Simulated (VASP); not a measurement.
Crystal: B.

```
B
1.0
     2.97204    0.00000    0.00000
     0.00000    4.92712    0.00000
     0.00000    0.00000    2.21605
B
4
Cartesian
  0.0609 1.2318 1.4067
  2.9111 3.6953 0.8093
  1.4251 3.6953 0.2987
  1.5469 1.2318 1.9173
```

- Program: VASP 6.6.1
- Task: relaxation of cell and atoms
- Functional: PBE
- Potentials or basis: VASP PAW PBE potentials, release 64 (B)
- Cutoff: 500 eV
- k mesh: 6 × 4 × 8
- Occupations: gaussian, width 0.1 eV
- Spin: no spin polarisation

At the start: pressure 10.3 GPa; volume 8.11 Å³/atom.

**Question.** Where does the relaxation end?

**Answer.** Over 25 steps the energy falls by 206.8 meV/atom and the volume is 6.58 Å³/atom (-18.9 %); space group Pnma (No. 62, to 0.1 Å) before, Cmcm (No. 63, to 0.1 Å).

The path:
```csv
step,energy change (eV),largest force (eV/Å),pressure (GPa),volume (Å³)
1,0.0000,0.5787,10.26,32.45
2,0.1979,0.3768,-23.74,34.81
3,-0.1798,0.0773,-5.72,33.41
4,-0.1801,0.0937,-5.14,33.37
5,-0.2173,0.2125,-3.69,32.36
6,-0.2519,0.5428,-0.20,30.31
7,-0.2804,0.6036,0.75,29.72
8,-0.3636,0.7909,4.38,28.01
9,-0.4518,1.1333,21.32,24.77
10,-0.4609,1.0887,21.91,24.66
11,-0.4789,0.9504,23.92,24.33
12,-0.4726,0.6965,29.14,23.68
13,-0.4827,0.8359,25.96,24.05
14,-0.5100,0.7953,24.36,24.16
15,-0.5835,0.6895,19.72,24.48
16,-0.6967,0.5224,11.23,25.13
17,-0.7985,0.1594,-2.56,26.46
18,-0.8005,0.1179,-4.29,26.66
19,-0.8151,0.1058,-3.07,26.60
20,-0.8248,0.0851,-1.14,26.52
21,-0.8249,0.0822,-0.88,26.50
22,-0.8257,0.0731,-0.62,26.46
23,-0.8270,0.0465,0.17,26.34
24,-0.8270,0.0401,0.39,26.31
25,-0.8273,0.0338,0.23,26.32
```

Final structure:
```xyz
4
Lattice="2.9390 0.0000 0.0000 0.0000 4.3768 0.0000 0.0000 0.0000 2.0463" Properties=species:S:1:pos:R:3 pbc="T T T"
B     0.0936    1.0942    1.0248
B     2.8454    3.2826    1.0215
B     1.3759    3.2826    0.0017
B     1.5631    1.0942    2.0447
```

Caveat: the volume moved by over 15 % at a fixed basis, so the end points are rough.

Time and hardware: the PBE cell relaxation behind this (4 atoms in its input) took 1.8 min on one MPI rank of Intel Xeon Platinum 8375C (Ice Lake). The command was `mpirun -np 1 vasp_std > vasp.out`. The host was shared with other jobs, which can slow a run.
